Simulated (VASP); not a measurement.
# LiTmH4 (Cmmm) in VASP: a series of runs

LiTmH4 is run at these levels: PBE; tasks: single point.

Everything below comes from runs of VASP 6.6.1. Logs are shortened: lines on timing, memory, paths and dates and some standing lists are left out, and cuts for length are marked.

**1. The cell of the first run**

The structure is orthorhombic, space group Cmmm (No. 65). Conventional cell: a = 4.727 Å, b = 5.781 Å, c = 3.459 Å, α = 90.00°, β = 90.00°, γ = 90.00°. Li (site symmetry mmm) has 8 H at 1.87 to 1.93 Å within 2.5 Å. Within 2.7 Å of Tm (site symmetry mmm) lie 14 H at 2.04 to 2.55 Å. H (site symmetry m2m) has 5 H at 1.70 to 2.18 Å and 2 Li at 1.93 Å and 1 Tm at 2.04 Å within 2.3 Å. H (site symmetry 2/m) has 2 Li at 1.87 Å and 6 H at 2.18 to 2.36 Å within 2.5 Å.

**2. Single point, PBE**

Input file INCAR:

```
ALGO = Normal ; EDIFF = 1E-6
ENCUT = 750 ; GGA = PE
GGA_COMPAT = False ; ISIF = 2
ISMEAR = 0 ; LASPH = True
LCHARG = True ; LELF = True
LMAXMIX = 6 ; LREAL = False
LVHAR = True ; LWAVE = False
NBANDS = 24 ; NELM = 200
PREC = Accurate ; SIGMA = 0.15
```

Input file KPOINTS:

```
k-points
0
Gamma
  3 3 3
```

Input file POSCAR:

```
LiTmH4
1.0
    2.3634115148     -2.8906116953      0.0000000000
    2.3634115148      2.8906116953      0.0000000000
    0.0000000000      0.0000000000      3.4593704291
Li Tm H
1 1 4
Direct
    0.0000000000      0.0000000000      0.5000000000
    0.5000000000      0.5000000000      0.0000000000
    0.1472858910      0.8527141090      0.0000000000
    0.8527141090      0.1472858910      0.0000000000
    0.0000000000      0.5000000000      0.5000000000
    0.5000000000      0.0000000000      0.5000000000
```

Potentials or basis: VASP PAW PBE potentials, release 64 (Li_sv, Tm, H).

The run is started by

```bash
cat potpaw_PBE.64/Li_sv/POTCAR potpaw_PBE.64/Tm/POTCAR potpaw_PBE.64/H/POTCAR > POTCAR
mpirun -np 1 vasp_std > vasp.out
```

OUTCAR:

```text
EDIFF = 1E-6
   ENCUT = 750
   GGA = PE
   ISIF = 2
   ISMEAR = 0
   LASPH = True
   LREAL = False
   NELM = 200
   PREC = Accurate

 ion  position               nearest neighbor table
   1  0.000  0.000  0.500-   2 2.93   2 2.93   2 2.93   2 2.93
   2  0.500  0.500  0.000-   3 2.04   4 2.04   1 2.93   1 2.93   1 2.93   1 2.93
   3  0.147  0.853  0.000-   2 2.04
   4  0.853  0.147  0.000-   2 2.04
   5  0.000  0.500  0.500-
   6  0.500  0.000  0.500-

  LATTYP: Found a base centered orthorhombic cell.
 ALAT       =     4.7268230296
 B/A-ratio  =     1.2230674503
 C/A-ratio  =     0.7318595191

  Lattice vectors:

 A1 = (   2.3634115148,  -2.8906116953,   0.0000000000)
 A2 = (   2.3634115148,   2.8906116953,   0.0000000000)
 A3 = (   0.0000000000,   0.0000000000,   3.4593704291)

Analysis of symmetry for initial positions (statically):
=====================================================================
 Subroutine PRICEL returns:
 Original cell was already a primitive cell.

 Routine SETGRP: Setting up the symmetry group for a
 base centered orthorhombic supercell.

 Subroutine GETGRP returns: Found  8 space group operations
 (whereof  8 operations were pure point group operations)
 out of a pool of  8 trial point group operations.

The static configuration has the point symmetry D_2h.

Analysis of symmetry for dynamics (positions and initial velocities):
=====================================================================
 Subroutine PRICEL returns:
 Original cell was already a primitive cell.

 Routine SETGRP: Setting up the symmetry group for a
 base centered orthorhombic supercell.

 Subroutine GETGRP returns: Found  8 space group operations
 (whereof  8 operations were pure point group operations)
 out of a pool of  8 trial point group operations.

The dynamic configuration has the point symmetry D_2h.

 Subroutine INISYM returns: Found  8 space group operations
 (whereof  8 operations are pure point group operations),
 and found     1 'primitive' translations

----------------------------------------------------------------------------------------

                                     Primitive cell

  volume of cell :      47.2668

  direct lattice vectors                    reciprocal lattice vectors
     2.363411515 -2.890611695  0.000000000     0.211558587 -0.172973769  0.000000000
     2.363411515  2.890611695  0.000000000     0.211558587  0.172973769  0.000000000
     0.000000000  0.000000000  3.459370429     0.000000000  0.000000000  0.289069939

  length of vectors
     3.733811720  3.733811720  3.459370429     0.273270855  0.273270855  0.289069939

  position of ions in fractional coordinates (direct lattice)
     0.000000000  0.000000000  0.500000000
     0.500000000  0.500000000  0.000000000
     0.147285891  0.852714109  0.000000000
     0.852714109  0.147285891  0.000000000
     0.000000000  0.500000000  0.500000000
     0.500000000  0.000000000  0.500000000

  ion indices of the primitive-cell ions
   primitive index   ion index
                 1           1
                 2           2
                 3           3
                 4           4
                 5           5
                 6           6

----------------------------------------------------------------------------------------

 KPOINTS: k-points

Automatic generation of k-mesh.
 Grid dimensions read from file:
 generate k-points for:    3    3    3

 Generating k-lattice:

  Cartesian coordinates                     Fractional coordinates (reciprocal lattice)
     0.070519529 -0.057657923  0.000000000     0.333333333  0.000000000  0.000000000
     0.070519529  0.057657923  0.000000000     0.000000000  0.333333333  0.000000000
     0.000000000  0.000000000  0.096356646     0.000000000  0.000000000  0.333333333

  Length of vectors
     0.091090285  0.091090285  0.096356646

  Shift w.r.t. Gamma in fractional coordinates (k-lattice)
     0.000000000  0.000000000  0.000000000

 Subroutine IBZKPT returns following result:
 ===========================================

 Found      8 irreducible k-points:

 Following reciprocal coordinates:
            Coordinates               Weight
  0.000000  0.000000  0.000000      1.000000
  0.333333 -0.000000  0.000000      4.000000
  0.333333  0.333333  0.000000      2.000000
 -0.333333  0.333333  0.000000      2.000000
  0.000000  0.000000  0.333333      2.000000
  0.333333 -0.000000  0.333333      8.000000
  0.333333  0.333333  0.333333      4.000000
 -0.333333  0.333333  0.333333      4.000000
   k-points           NKPTS =      8   k-points in BZ     NKDIM =      8   number of bands    NBANDS=     24
   number of dos      NEDOS =    301   number of ions     NIONS =      6
   total plane-waves  NPLWV =  41472
   dimension x,y,z NGX =    36 NGY =   36 NGZ =   32
   dimension x,y,z NGXF=    72 NGYF=   72 NGZF=   64
   ions per type =               1   1   4
   NGX,Y,Z   is equivalent  to a cutoff of  16.03, 16.03, 15.38 a.u.
   NGXF,Y,Z  is equivalent  to a cutoff of  32.06, 32.06, 30.76 a.u.
 SYSTEM =  unknown system
   PREC   = accura    normal or accurate (medium, high low for compatibility)
   ISTART =      0    job   : 0-new  1-cont  2-samecut
   ICHARG =      2    charge: 1-file 2-atom 10-const
   ISPIN  =      1    spin polarized calculation?
   LNONCOLLINEAR =      F non collinear calculations
   LSORBIT =      F    spin-orbit coupling
   LASPH  =      T    aspherical Exc in radial PAW
   ENCUT  =  750.0 eV  55.12 Ry    7.42 a.u.   8.34  8.34  7.72*2*pi/ulx,y,z
   NELM   =    200;   NELMIN=  2; NELMDL= -5     # of ELM steps
   EDIFF  = 0.1E-05   stopping-criterion for ELM
   LREAL  =      F    real-space projection
   EDIFFG = 0.1E-04   stopping-criterion for IOM
   NSW    =      0    number of steps for IOM
   IBRION =     -1    ionic relax: 0-MD 1-quasi-New 2-CG
   NFREE  =      0    steps in history (QN), initial steepest desc. (CG)
   ISIF   =      2    stress and relaxation
   ISYM   =      2    0-nonsym 1-usesym 2-fastsym
   POTIM  = 0.5000    time-step for ionic-motion
   TEBEG  =    0.0;   TEEND  =   0.0 temperature during run
   PSTRESS=    0.0 pullay stress
   NELECT =      30.0000    total number of electrons
   NUPDOWN=      -1.0000    fix difference up-down
   EMIN   =  10.00;   EMAX   =-10.00  energy-range for DOS
   EFERMI =   0.00;   METHOD = LEGACY
   ISMEAR =     0;   SIGMA  =   0.15  broadening in eV -4-tet -1-fermi 0-gaus
   EFERMI_NEDOS =   21; number of points for ismear=-14 and -15
   IALGO  =     38    algorithm
   IMIX   =      4    mixing-type and parameters
     AMIX     =   0.40;   BMIX     =  1.00
     AMIX_MAG =   1.60;   BMIX_MAG =  1.00
  volume/ion in A,a.u.               =       7.88        53.16
  Fermi-wavevector in a.u.,A,eV,Ry     =   1.406900  2.658655 26.930927  1.979367
  Thomas-Fermi vector in A             =   2.529214
   LORBIT       =      0    0 simple, 1 ext, 2 COOP (PROOUT), +10 PAW based schemes
   GGA     = PE    functional components
   LHFCALC =     F    Hartree Fock is set to
   AEXX    =    0.0000 exact exchange contribution
   IVDW    =     0    specifies the selected vdW correction
   LEPSILON=     F    determine dielectric tensor
   LRPA    =     F    only Hartree local field effects (RPA)
 non-spin polarized calculation
 Gauss-broadening in eV      SIGMA  =   0.15
  energy-cutoff  :      750.00
  volume of cell :       47.27
 maximum number of plane-waves:      2211
 NGX is ok and might be reduce to    36
   NGX = 17   NGY = 17   NGZ = 15

 number of electron      30.0000004 magnetization

 Free energy of the ion-electron system (eV)
  ---------------------------------------------------
  ext. energy  EPLUGINS =         0.00000000
  ---------------------------------------------------
  free energy    TOTEN  =       -20.36344437 eV

  energy without entropy =      -20.23233244  energy(sigma->0) =      -20.29788841

 E-fermi :   2.2047     XC(G=0): -10.5412

 val. band max:        2.1204202951   @ k =  -0.3333   0.3333   0.3333
 cond. band min:       2.2440776470   @ k =   0.3333  -0.0000   0.3333
 fundamental gap:      0.1236573519
 Fermi energy:         2.2046878305

 k-point     1 :       0.0000    0.0000    0.0000
  band No.  band energies     occupation
      1     -47.2869      2.00000
      2     -43.1029      2.00000
      3     -20.5710      2.00000
      4     -20.4780      2.00000
      5     -20.4752      2.00000
      6      -6.4792      2.00000
[... 16 lines left out ...]
     23       8.7908      0.00000
     24      11.9764      0.00000

 k-point     2 :       0.3333   -0.0000    0.0000
  band No.  band energies     occupation
      1     -47.2813      2.00000
      2     -43.1027      2.00000
      3     -20.7232      2.00000
      4     -20.5024      2.00000
      5     -20.4641      2.00000
      6      -5.1857      2.00000
[... 16 lines left out ...]
     23      11.4496      0.00000
     24      12.6795      0.00000

 k-point     3 :       0.3333    0.3333    0.0000
  band No.  band energies     occupation
      1     -47.2761      2.00000
      2     -43.1020      2.00000
      3     -20.7027      2.00000
      4     -20.6815      2.00000
      5     -20.4512      2.00000
      6      -3.9145      2.00000
[... 16 lines left out ...]
     23      12.4102      0.00000
     24      14.0522      0.00000

 k-point     4 :      -0.3333    0.3333    0.0000
  band No.  band energies     occupation
      1     -47.2765      2.00000
      2     -43.1016      2.00000
      3     -20.6867      2.00000
      4     -20.6826      2.00000
      5     -20.4521      2.00000
      6      -4.4919      2.00000
[... 16 lines left out ...]
     23      11.7795      0.00000
     24      12.5975      0.00000

 k-point     5 :       0.0000    0.0000    0.3333
  band No.  band energies     occupation
      1     -47.2734      2.00000
      2     -43.1016      2.00000
      3     -20.7972      2.00000
      4     -20.5377      2.00000
      5     -20.4449      2.00000
      6      -5.3272      2.00000
[... 16 lines left out ...]
     23      11.6274      0.00000
     24      11.8145      0.00000

 k-point     6 :       0.3333   -0.0000    0.3333
  band No.  band energies     occupation
      1     -47.2682      2.00000
      2     -43.1009      2.00000
      3     -20.7742      2.00000
      4     -20.6804      2.00000
      5     -20.4715      2.00000
      6      -4.1063      2.00000
[... 16 lines left out ...]
     23      11.4220      0.00000
     24      13.2536      0.00000

 k-point     7 :       0.3333    0.3333    0.3333
  band No.  band energies     occupation
      1     -47.2632      2.00000
      2     -43.1001      2.00000
      3     -20.7506      2.00000
      4     -20.6616      2.00000
      5     -20.6344      2.00000
      6      -3.3777      2.00000
[... 16 lines left out ...]
     23      10.1082      0.00000
     24      12.5568      0.00000

 k-point     8 :      -0.3333    0.3333    0.3333
  band No.  band energies     occupation
      1     -47.2634      2.00000
      2     -43.1000      2.00000
      3     -20.7502      2.00000
      4     -20.6396      2.00000
      5     -20.6391      2.00000
      6      -3.7427      2.00000
[... 16 lines left out ...]
     23      11.0674      0.00000
     24      12.3083      0.00000

------------------------ aborting loop because EDIFF is reached ----------------------------------------

  FORCE on cell =-STRESS in cart. coord.  units (eV):
  Direction    XX          YY          ZZ          XY          YZ          ZX
  --------------------------------------------------------------------------------------
  -------------------------------------------------------------------------------------
  Total        0.0795189     -0.7716236      1.8627245     -0.0000000      0.0000000      0.0000000
  in kB        2.6954105    -26.1553117     63.1397769     -0.0000000      0.0000000      0.0000000
  external PRESSURE =      13.2266252 kB  Pullay stress =       0.0000000 kB

 VOLUME and BASIS-vectors are now :
 -----------------------------------------------------------------------------
  energy-cutoff  :      750.00
  volume of cell :       47.27
      direct lattice vectors                 reciprocal lattice vectors
     2.363411515 -2.890611695  0.000000000     0.211558587 -0.172973769  0.000000000
     2.363411515  2.890611695  0.000000000     0.211558587  0.172973769  0.000000000
     0.000000000  0.000000000  3.459370429     0.000000000  0.000000000  0.289069939

 POSITION                                       TOTAL-FORCE (eV/Angst)
 -----------------------------------------------------------------------------------
      0.00000      0.00000      1.72969        -0.000000     -0.000000      0.000000
      2.36341      0.00000      0.00000         0.000000     -0.000000      0.000000
      2.36341      2.03912      0.00000        -0.000000      0.193825      0.000000
      2.36341     -2.03912      0.00000        -0.000000     -0.193825     -0.000000
      1.18171      1.44531      1.72969        -0.000000      0.000000      0.000000
      1.18171     -1.44531      1.72969        -0.000000      0.000000      0.000000
 -----------------------------------------------------------------------------------
    total drift:                                0.000000      0.000000     -0.000000

  FREE ENERGIE OF THE ION-ELECTRON SYSTEM (eV)
  ---------------------------------------------------
  free  energy   TOTEN  =       -20.3634443737 eV

  energy  without entropy=      -20.2323324381  energy(sigma->0) =      -20.29788841
```

It took 57 s on 1 thread of Intel Xeon Platinum 8488C (Sapphire Rapids), shared host; peak memory 0.21 GiB.

What came out:

- Free energy: -20.3634 eV
- Pressure: 1.3 GPa
- Largest force: 0.194 eV/Å
- Band gap on the k mesh: zero (band 15 reaches 2.24 eV, above the bottom of band 16 at 2.12 eV)

Forces on the atoms (eV/Å):
```
Li   0.000  0.000  0.000
Tm   0.000  0.000  0.000
H    0.000  0.194  0.000
H    0.000 -0.194  0.000
H    0.000  0.000  0.000
H    0.000  0.000  0.000
```

Caveat: the k points lie up to 0.61 Å⁻¹ apart; spin-orbit coupling is left out, which moves the levels of the heavy elements; without U or exact exchange the f levels are misplaced, which can close gaps and shift moments and volumes.

**3. Single point, PBE**

This run uses another cell than the first one, of 8.75 Å³/atom, 1.111 times its volume.

Input file INCAR:

```
SYSTEM = LiTmH4
PREC     = Accurate       ! precision mode
ENCUT    = 750            ! plane-wave cutoff, eV
EDIFF    = 1E-6           ! SCF threshold, eV
ISMEAR   = 0              ! smearing method
SIGMA    = 0.15           ! smearing width, eV
LREAL    = .FALSE.        ! projectors in reciprocal space
LASPH    = .TRUE.         ! aspherical terms in the spheres
NELM     = 200            ! most SCF steps
ALGO     = Normal         ! electronic algorithm
ISIF     = 2              ! what is computed and relaxed
LWAVE    = .FALSE.        ! write WAVECAR
LCHARG   = .TRUE.         ! write CHGCAR
GGA      = PE             ! functional
LELF     = .TRUE.         ! ELF
LVHAR    = .TRUE.       
NBANDS   = 24             ! bands
GGA_COMPAT= .FALSE.      
LMAXMIX  = 6              ! l up to which the mixer works
```

Input file KPOINTS:

```
Automatic mesh
0
G
  3 3 3
  0 0 0
```

Input file POSCAR:

```
LiTmH4
1.0
    2.0490406803     -3.1675692758      0.0000000000
    2.0490406803      3.1675692758      0.0000000000
    0.0000000000      0.0000000000      4.0445657003
Li Tm H
1 1 4
Direct
    0.5000000000      0.5000000000      0.5000000000
    0.0000000000      0.0000000000      0.0000000000
    0.6568260585      0.3431739415      0.0000000000
    0.1601816328      0.8398183672      0.5000000000
    0.8398183672      0.1601816328      0.5000000000
    0.3431739415      0.6568260585      0.0000000000
```

Potentials or basis: VASP PAW PBE potentials, release 64 (Li_sv, Tm, H).

The run is started by

```bash
cat potpaw_PBE.64/Li_sv/POTCAR potpaw_PBE.64/Tm/POTCAR potpaw_PBE.64/H/POTCAR > POTCAR
mpirun -np 1 vasp_std > vasp.out
```

Wall time 63 s (1 thread of Intel Xeon Platinum 8488C (Sapphire Rapids), shared host); peak memory 0.22 GiB.

It converged, with:

```yaml
Free_energy: -20.3549 eV
Pressure: 0.0 GPa
Largest_force: 0.239 eV/Å
Band_gap_on_the_k_mesh: zero (band 15 reaches 2.46 eV, above the bottom of band 16 at 1.53 eV)
```

Forces in eV/Å, atoms in the order of the input:
```
Li   0.000  0.000  0.000
Tm   0.000  0.000  0.000
H    0.000 -0.013  0.000
H    0.000  0.239  0.000
H    0.000 -0.239  0.000
H    0.000  0.013  0.000
```

Stress tensor (GPa, compression positive):
```
 1.71  0.00  0.00
 0.00 -2.80  0.00
 0.00  0.00  1.22
```

Levels at points of the mesh, in eV from the Fermi level:
| k point | band 13 | band 14 | band 15 | band 16 | band 17 | band 18 |
| --- | --- | --- | --- | --- | --- | --- |
| (0.00, 0.00, 0.00) | -0.17 | -0.15 | 0.83 | 2.18 | 2.19 | 3.26 |

Caveat: the k points lie up to 0.61 Å⁻¹ apart; spin-orbit coupling is left out, which moves the levels of the heavy elements; without U or exact exchange the f levels are misplaced, which can close gaps and shift moments and volumes. Spin polarisation is off, so any magnetic state and its effect on volume and gap are missing.
